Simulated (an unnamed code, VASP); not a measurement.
## Two plane-wave programs on CuI

```
CELL_PARAMETERS angstrom
0.03597 3.01788 3.01788
3.01788 0.03597 3.01788
3.01788 3.01788 0.03597
ATOMIC_POSITIONS crystal
Cu 0.00139 0.00139 0.00139
I 0.24861 0.24861 0.24861
```

Change from the starting cell: epitaxial_111 strain -1.0%.

Alike in both runs: task single point; functional HSE06; k mesh 6 × 6 × 6; no spin polarisation.

|  | VASP | unnamed code |
| --- | --- | --- |
| version | VASP 6.6.1 | unnamed code |
| potentials or method | VASP PAW PBE potentials, release 64 (Cu, I) | plane waves, PAW |
| plane-wave cutoff (eV) | 520 | 420 |
| occupations | gaussian, width 0.01 eV | fixed |
| valence electrons in the cell | 18 | 36 |

The unnamed code gave:

* gap on the k mesh at the Fermi level (eV): 2.68
* pressure (GPa): 1.9
* traceless stress, the component that is largest in VASP (GPa): -0.25

Problem. Estimate VASP's values.

Solution. gap on the k mesh at the Fermi level (eV): 2.63; pressure (GPa): 1.7; traceless stress, the component that is largest in VASP (GPa): -0.25.

VASP's potentials hold 18 valence electrons a cell and the unnamed code's 36, so a difference there can come from the potentials and not from the codes. The unnamed code's warnings: stress exchange threshold loose, stress scf threshold loose.

Neither program's run includes spin-orbit coupling.

Time and hardware:

|  | VASP | unnamed code |
| --- | --- | --- |
| wall time | not given | 202 s |
| run on | 2 cores (one MPI rank each) | 2 threads |
| processor | Intel Xeon Platinum 8259CL (Skylake/Cascade Lake) | Arm Neoverse N1 |
| launch command | `mpirun -np 2 vasp_std > vasp.out` | `dft run input.yaml --threads 2 --pin off --max-ram 2211MiB --backend cpu --events-out ev --progress --plain --runs-dir out` |

Each time is that of a single run on a shared host, so it is rough. A run may also have computed things that aren't shown. The unnamed code was a development build.
